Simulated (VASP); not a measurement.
# ScNb2O3 (Cc) in VASP: relaxation of cell and atoms with PBE

Aim: the relaxation of cell and atoms of ScNb2O3 with PBE.

All numbers are computed with VASP 6.6.1; they aren't measurements. Logs are shortened: lines on timing, memory, paths and dates and some standing lists are left out, and cuts for length are marked.

## 1. The cell of the first run

The structure is monoclinic, space group Cc (No. 9). Conventional cell: a = 6.212 Å, b = 5.081 Å, c = 10.146 Å, α = 90.00°, β = 94.06°, γ = 90.00°. Sc (site symmetry 1) has 5 O at 2.08 to 2.34 Å within 2.8 Å. Within 3.1 Å of Nb (site symmetry 1) lie 4 O at 2.02 to 2.26 Å and 3 Nb at 2.79 to 2.94 Å and 1 Sc at 3.05 Å. Nb (site symmetry 1) has 5 O at 2.08 to 2.21 Å and 3 Nb at 2.79 to 2.94 Å and 3 Sc at 2.98 to 3.17 Å within 3.2 Å. O (site symmetry 1) has 4 Nb at 2.08 to 2.26 Å and 1 Sc at 2.30 Å and 4 O at 2.59 to 2.86 Å within 2.9 Å. Within 2.9 Å of O (site symmetry 1) lie 2 Nb at 2.02 to 2.16 Å and 2 Sc at 2.08 to 2.18 Å and 3 O at 2.64 to 2.81 Å. O (site symmetry 1) has 3 Nb at 2.16 to 2.21 Å and 2 Sc at 2.19 to 2.34 Å and 5 O at 2.59 to 2.86 Å within 2.9 Å.

## 2. Relaxation of cell and atoms, PBE

Contents of INCAR:

```
SYSTEM = ScNb2O3
PREC = Accurate ; ENCUT = 600
EDIFF = 1E-6 ; ISMEAR = 0
SIGMA = 0.1 ; LREAL = .False.
LASPH = .True. ; NELM = 60
ALGO = Normal ; ISIF = 3
LWAVE = .False. ; LCHARG = .False.
GGA = PE ; IBRION = 2
NSW = 90 ; EDIFFG = -0.04
```

Contents of KPOINTS:

```
regular mesh
0
Gamma
  4 4 2
  0 0 0
```

Contents of POSCAR:

```
ScNb2O3
1.0
    3.1057568218     -2.5403449400      0.0000000000
    3.1057568218      2.5403449400      0.0000000000
   -0.7188042708      0.0000000000     10.1200521072
Sc Nb O
2 4 6
Direct
    0.5714766935      0.0213340314      0.0073695232
    0.0213340314      0.5714766935      0.5073695232
    0.8840058702      0.4208580151      0.7887695316
    0.4208580151      0.8840058702      0.2887695316
    0.4779230914      0.9826303545      0.6705467893
    0.9826303545      0.4779230914      0.1705467893
    0.3446309948      0.5083547600      0.7017010634
    0.5083547600      0.3446309948      0.2017010634
    0.7318773884      0.4976326304      0.9767697313
    0.9371557938      0.1223190562      0.6048092099
    0.1223190562      0.9371557938      0.1048092099
    0.4976326304      0.7318773884      0.4767697313
```

Potentials or basis: VASP PAW PBE potentials, release 64 (Sc_sv, Nb_sv, O).

Command:

```
$ cat potpaw_PBE.64/Sc_sv/POTCAR potpaw_PBE.64/Nb_sv/POTCAR potpaw_PBE.64/O/POTCAR > POTCAR
$ mpirun -np 1 vasp_std > vasp.out
```

OUTCAR:

```text
SYSTEM = ScNb2O3
   PREC = Accurate
   ENCUT = 600
   EDIFF = 1E-6
   ISMEAR = 0
   LREAL = .False.
   LASPH = .True.
   NELM = 60
   ISIF = 3
   GGA = PE
   IBRION = 2
   NSW = 90
   EDIFFG = -0.04

 ion  position               nearest neighbor table
   1  0.571  0.021  0.007-   9 2.08   9 2.18  11 2.19   8 2.30  11 2.34   6 2.98   4 3.05   6 3.06
                             6 3.17
   2  0.021  0.571  0.507-  12 2.08  12 2.18  10 2.19   7 2.30  10 2.34   5 2.98   3 3.05   5 3.06
                             5 3.17
   3  0.884  0.421  0.789-   9 2.02  10 2.16   7 2.19   7 2.26   5 2.79   5 2.81   5 2.94   2 3.05

   4  0.421  0.884  0.289-  12 2.02  11 2.16   8 2.19   8 2.26   6 2.79   6 2.81   6 2.94   1 3.05

   5  0.478  0.983  0.671-   7 2.08   7 2.12  12 2.16  10 2.18  10 2.21   3 2.79   3 2.81   3 2.94
                             2 2.98   2 3.06   2 3.17
   6  0.983  0.478  0.171-   8 2.08   8 2.12   9 2.16  11 2.18  11 2.21   4 2.79   4 2.81   4 2.94
                             1 2.98   1 3.06   1 3.17
   7  0.345  0.508  0.702-   5 2.08   5 2.12   3 2.19   3 2.26   2 2.30
   8  0.508  0.345  0.202-   6 2.08   6 2.12   4 2.19   4 2.26   1 2.30
   9  0.732  0.498  0.977-   3 2.02   1 2.08   6 2.16   1 2.18
  10  0.937  0.122  0.605-   3 2.16   5 2.18   2 2.19   5 2.21   2 2.34
  11  0.122  0.937  0.105-   4 2.16   6 2.18   1 2.19   6 2.21   1 2.34
  12  0.498  0.732  0.477-   4 2.02   2 2.08   5 2.16   2 2.18

  LATTYP: Found a base centered monoclinic cell.
 ALAT       =     6.2115136436
 B/A-ratio  =     0.8179471497
 C/A-ratio  =     1.6333454436
 COS(beta)  =    -0.0708492341

  Lattice vectors:

 A1 = (   3.1057568218,  -2.5403449400,   0.0000000000)
 A2 = (   3.1057568218,   2.5403449400,   0.0000000000)
 A3 = (  -0.7188042708,   0.0000000000,  10.1200521072)

Analysis of symmetry for initial positions (statically):
=====================================================================
 Subroutine PRICEL returns:
 Original cell was already a primitive cell.

 Routine SETGRP: Setting up the symmetry group for a
 base centered monoclinic supercell.

 Subroutine GETGRP returns: Found  2 space group operations
 (whereof  1 operations were pure point group operations)
 out of a pool of  4 trial point group operations.

The static configuration has the point symmetry C_1 .
 The point group associated with its full space group is C_1h.

Analysis of symmetry for dynamics (positions and initial velocities):
=====================================================================
 Subroutine PRICEL returns:
 Original cell was already a primitive cell.

 Routine SETGRP: Setting up the symmetry group for a
 base centered monoclinic supercell.

 Subroutine GETGRP returns: Found  2 space group operations
 (whereof  1 operations were pure point group operations)
 out of a pool of  4 trial point group operations.

The dynamic configuration has the point symmetry C_1 .
 The point group associated with its full space group is C_1h.

 Subroutine INISYM returns: Found  2 space group operations
 (whereof  1 operations are pure point group operations),
 and found     1 'primitive' translations

----------------------------------------------------------------------------------------

                                     Primitive cell

  volume of cell :     159.6882

  direct lattice vectors                    reciprocal lattice vectors
     3.105756822 -2.540344940  0.000000000     0.160991355 -0.196823664  0.011434850
     3.105756822  2.540344940  0.000000000     0.160991355  0.196823664  0.011434850
[... 122 lines left out ...]
   IVDW    =     0    specifies the selected vdW correction
   LEPSILON=     F    determine dielectric tensor
   LRPA    =     F    only Hartree local field effects (RPA)
 conjugate gradient relaxation of ions
 non-spin polarized calculation
 Gauss-broadening in eV      SIGMA  =   0.10
  energy-cutoff  :      600.00
  volume of cell :      159.69
 maximum number of plane-waves:      5356
   NGX = 17   NGY = 17   NGZ = 41

--------------------------------------- Ionic step        1  -------------------------------------------

 number of electron     109.9999997 magnetization

 Free energy of the ion-electron system (eV)
  ---------------------------------------------------
  ext. energy  EPLUGINS =         0.00000000
  ---------------------------------------------------
  free energy    TOTEN  =      -107.96039648 eV

  energy without entropy =     -107.94283975  energy(sigma->0) =     -107.95161812

------------------------ aborting loop because EDIFF is reached ----------------------------------------

  FORCE on cell =-STRESS in cart. coord.  units (eV):
  Direction    XX          YY          ZZ          XY          YZ          ZX
  --------------------------------------------------------------------------------------
  -------------------------------------------------------------------------------------
  Total       -0.0097545     -0.0707479     -0.0395019      0.0000000      0.0000000      0.0879732
  in kB       -0.0978685     -0.7098251     -0.3963291      0.0000000      0.0000000      0.8826487
  external PRESSURE =      -0.4013409 kB  Pullay stress =       0.0000000 kB

 VOLUME and BASIS-vectors are now :
 -----------------------------------------------------------------------------
  energy-cutoff  :      600.00
  volume of cell :      159.69
      direct lattice vectors                 reciprocal lattice vectors
     3.105756822 -2.540344940  0.000000000     0.160991355 -0.196823664  0.011434850
     3.105756822  2.540344940  0.000000000     0.160991355  0.196823664  0.011434850
    -0.718804271  0.000000000 10.120052107     0.000000000  0.000000000  0.098813720

 POSITION                                       TOTAL-FORCE (eV/Angst)
 -----------------------------------------------------------------------------------
      1.83583     -1.39755      0.07458        -0.004212      0.016925     -0.019939
      1.47643      1.39755      5.13461        -0.004212     -0.016925     -0.019939
      3.48562     -1.17656      7.98239        -0.023969     -0.008596      0.008660
      3.84502      1.17656      2.92236        -0.023969      0.008596      0.008660
      4.05413      1.28213      6.78597         0.015926     -0.014997      0.001257
      4.41353     -1.28213      1.72594         0.015926      0.014997      0.001257
      2.14478      0.41591      7.10125         0.003271     -0.010262      0.012882
      2.50418     -0.41591      2.04123         0.003271      0.010262      0.012882
      3.11645     -0.59506      9.88496         0.012697     -0.042818     -0.025716
      2.85573     -2.06997      6.12070        -0.003713     -0.002940      0.022856
      3.21513      2.06997      1.06067        -0.003713      0.002940      0.022856
      3.47586      0.59506      4.82493         0.012697      0.042818     -0.025716
 -----------------------------------------------------------------------------------
    total drift:                               -0.000321     -0.000000      0.000407

  FREE ENERGIE OF THE ION-ELECTRON SYSTEM (eV)
  ---------------------------------------------------
  free  energy   TOTEN  =      -107.9603964825 eV

  energy  without entropy=     -107.9428397527  energy(sigma->0) =     -107.95161812

--------------------------------------- Ionic step        2  -------------------------------------------

 number of electron     109.9999997 magnetization

 Free energy of the ion-electron system (eV)
  ---------------------------------------------------
  ext. energy  EPLUGINS =         0.00000000
  ---------------------------------------------------
  free energy    TOTEN  =      -107.96076438 eV

  energy without entropy =     -107.94315051  energy(sigma->0) =     -107.95195745

 E-fermi :   8.5545     XC(G=0): -11.5216

 val. band max:        8.5318873105   @ k =   0.5000   0.5000   0.5000
 cond. band min:       8.5739554275   @ k =   0.0000   0.0000   0.0000
 fundamental gap:      0.0420681170
 Fermi energy:         8.5545216488

 k-point     1 :       0.0000    0.0000    0.0000
  band No.  band energies     occupation
      1     -47.3212      2.00000
      2     -47.3192      2.00000
      3     -47.1322      2.00000
      4     -47.1303      2.00000
      5     -41.4348      2.00000
      6     -41.4344      2.00000
[... 955 lines left out ...]
     65      10.9354      0.00000
     66      10.9674      0.00000

------------------------ aborting loop because EDIFF is reached ----------------------------------------

  FORCE on cell =-STRESS in cart. coord.  units (eV):
  Direction    XX          YY          ZZ          XY          YZ          ZX
  --------------------------------------------------------------------------------------
  -------------------------------------------------------------------------------------
  Total        0.0551773      0.0151445      0.1174738      0.0000000      0.0000000      0.0215122
  in kB        0.5538698      0.1520206      1.1792024      0.0000000      0.0000000      0.2159396
  external PRESSURE =       0.6283643 kB  Pullay stress =       0.0000000 kB

 VOLUME and BASIS-vectors are now :
 -----------------------------------------------------------------------------
  energy-cutoff  :      600.00
  volume of cell :      159.61
      direct lattice vectors                 reciprocal lattice vectors
     3.105635029 -2.539622409  0.001098418     0.160993644 -0.196879661  0.011379718
     3.105635029  2.539622409  0.001098418     0.160993644  0.196879661  0.011379718
    -0.715196925  0.000000000 10.118190757    -0.000034955  0.000000000  0.098829428

 POSITION                                       TOTAL-FORCE (eV/Angst)
 -----------------------------------------------------------------------------------
      1.83558     -1.39634      0.07426        -0.006686      0.006000     -0.012248
      1.47798      1.39634      5.13335        -0.006686     -0.006000     -0.012248
      3.48715     -1.17664      7.98277        -0.004876     -0.015251     -0.012782
      3.84475      1.17664      2.92368        -0.004876      0.015251     -0.012782
      4.05714      1.28104      6.78639        -0.010864     -0.002123      0.004862
      4.41474     -1.28104      1.72729        -0.010864      0.002123      0.004862
      2.14737      0.41530      7.10150         0.005368     -0.005046      0.005472
      2.50496     -0.41530      2.04241         0.005368      0.005046      0.005472
      3.12044     -0.59696      9.88325         0.013055     -0.018678      0.005649
      2.85761     -2.06952      6.12184         0.004003     -0.011258      0.009047
      3.21520      2.06952      1.06275         0.004003      0.011258      0.009047
      3.47804      0.59696      4.82416         0.013055      0.018678      0.005649
 -----------------------------------------------------------------------------------
    total drift:                               -0.000398     -0.000000     -0.001083

  FREE ENERGIE OF THE ION-ELECTRON SYSTEM (eV)
  ---------------------------------------------------
  free  energy   TOTEN  =      -107.9607643830 eV

  energy  without entropy=     -107.9431505088  energy(sigma->0) =     -107.95195745

 reached required accuracy - stopping structural energy minimisation
```

It took 4.6 min on 1 thread of AMD EPYC 9R14 (Zen 4), shared host; peak memory 0.33 GiB.

What came out:

```yaml
Free_energy: -107.9608 eV
Relaxed_volume: 13.30 Å³/atom
Relaxed_cell: a = 4.012 Å, b = 4.012 Å, c = 10.143 Å, α = 93.11°, β = 93.11°, γ = 78.55°
Space_group_after_relaxing_to_0.1_Å: Cc (No. 9)
Energy_gained_by_relaxing: 0.0 meV/atom
Ionic_steps: 2
Pressure_after_relaxing: 0.1 GPa
Largest_force_after_relaxing: 0.023 eV/Å
Band_gap_on_the_k_mesh: zero (bands 55 and 56 overlap by 0.45 eV)
```

Forces in eV/Å, atoms in the order of the input:
```
Sc  -0.007  0.006 -0.012
Sc  -0.007 -0.006 -0.012
Nb  -0.005 -0.015 -0.013
Nb  -0.005  0.015 -0.013
Nb  -0.011 -0.002  0.005
Nb  -0.011  0.002  0.005
O    0.005 -0.005  0.005
O    0.005  0.005  0.005
O    0.013 -0.019  0.006
O    0.004 -0.011  0.009
O    0.004  0.011  0.009
O    0.013  0.019  0.006
```

Step by step:
| step | energy change (eV) | largest force (eV/Å) | pressure (GPa) | volume (Å³) |
| --- | --- | --- | --- | --- |
| 1 | 0.0000 | 0.0515 | -0.04 | 159.69 |
| 2 | -0.0004 | 0.0235 | 0.06 | 159.61 |

Final structure:
```
Sc Nb O
1.0
     3.10564   -2.53962    0.00110
     3.10564    2.53962    0.00110
    -0.71520    0.00000   10.11819
Sc Nb O
2 4 6
Direct
  0.57127 0.02145 0.00727
  0.02145 0.57127 0.50727
  0.88391 0.42059 0.78881
  0.42060 0.88391 0.28881
  0.47819 0.98261 0.67055
  0.98261 0.47819 0.17055
  0.34476 0.50829 0.70176
  0.50829 0.34476 0.20176
  0.73237 0.49731 0.97665
  0.93717 0.12227 0.60492
  0.12227 0.93717 0.10492
  0.49731 0.73237 0.47665
```

Caveat: the k points lie up to 0.40 Å⁻¹ apart in the final cell.

The gap in the log of VASP goes by the Fermi energy; the results here count the filled bands.